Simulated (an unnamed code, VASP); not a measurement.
## AlRu in VASP and in the unnamed code

The input INCAR:

```
SYSTEM = AlRu
ALGO = Fast
EDIFF = 1E-6
ENCUT = 520
GGA = PS
ISIF = 2
ISMEAR = 0
LASPH = .TRUE.
LCHARG = .FALSE.
LREAL = .FALSE.
LWAVE = .FALSE.
NBANDS = 16
NELM = 80
PREC = Accurate
SIGMA = 0.15
```

File KPOINTS:

```
k-points
0
G
  20 20 20
  0 0 0
```

POSCAR

```
AlRu
1.0
    2.9764078218      0.0000000000      0.0000000000
    0.0000000000      2.9764078218      0.0000000000
    0.0000000000      0.0000000000      2.9764078218
Al Ru
1 1
Direct
   -0.0534533691     -0.0534533691     -0.1511889590
    0.5000000000      0.5000000000      0.5000000000
```

Input for the unnamed code:

```yaml
crystal:
  lattice:
    - [2.9764078218, 0.0, 0.0]
    - [0.0, 2.9764078218, 0.0]
    - [0.0, 0.0, 2.9764078218]
  atoms:
    - { symbol: Al, position: [-0.0534533691, -0.0534533691, -0.151188959] }
    - { symbol: Ru, position: [0.5, 0.5, 0.5] }
basis:
  ecutwfc: 420
kpoints:
  mp_grid: { grid: [20, 20, 20] }
hamiltonian:
  xc: pbesol
scf:
  occupations: { method: gaussian, width: 0.15 }
output:
  forces: true
  stress: true
  eigenvalues: true
  write_density: true
  write_potential: true
  elf: true
  volumetric_format: npy
```

Alike in both runs: task single point; functional PBEsol; k mesh 20 × 20 × 20; occupations gaussian, width 0.15 eV; no spin polarisation.

```csv
,VASP,unnamed code
version,VASP 6.6.1,unnamed code
potentials or method,"VASP PAW PBE potentials, release 64 (Al, Ru_pv)","scalar-relativistic, plane waves, PAW"
plane-wave cutoff (eV),520,420
valence electrons in the cell,17,19
```

The unnamed code gave:

```
gap on the k mesh at the Fermi level (eV)                     : none
pressure (GPa)                                                : 20.3
traceless stress, the component that is largest in VASP (GPa) : 12.07
rms of the force components (eV/Å)                            : 2.955
```

Task: What did VASP give for the same quantities?

Result: gap on the k mesh at the Fermi level (eV): none; pressure (GPa): 20.6; traceless stress, the component that is largest in VASP (GPa): 12.22; rms of the force components (eV/Å): 2.985.

VASP's potentials were made for PBE, not for PBEsol. Atom by atom the forces differ by 0.031 eV/Å (rms over components). A gap of «none» marks a metal or a gap that the smearing closes. VASP's potentials hold 17 valence electrons a cell and the unnamed code's 19, so a difference there can come from the potentials and not from the codes.

Run times:

|  | VASP | unnamed code |
| --- | --- | --- |
| wall time | not given | 39 s |
| run on | 1 core | 2 threads |
| processor | virtual AMD Turin | Intel Xeon Platinum 8259CL (Skylake/Cascade Lake) |
| launch command | `mpirun -np 1 vasp_std > vasp.out` | `dft run input.yaml --threads 2 --pin off --max-ram 5120MiB --backend cpu --events-out ev --progress --plain --runs-dir out` |

Each run was timed once on a shared host, so it is rough. A time includes anything else that the run computed. The unnamed code was a development build.
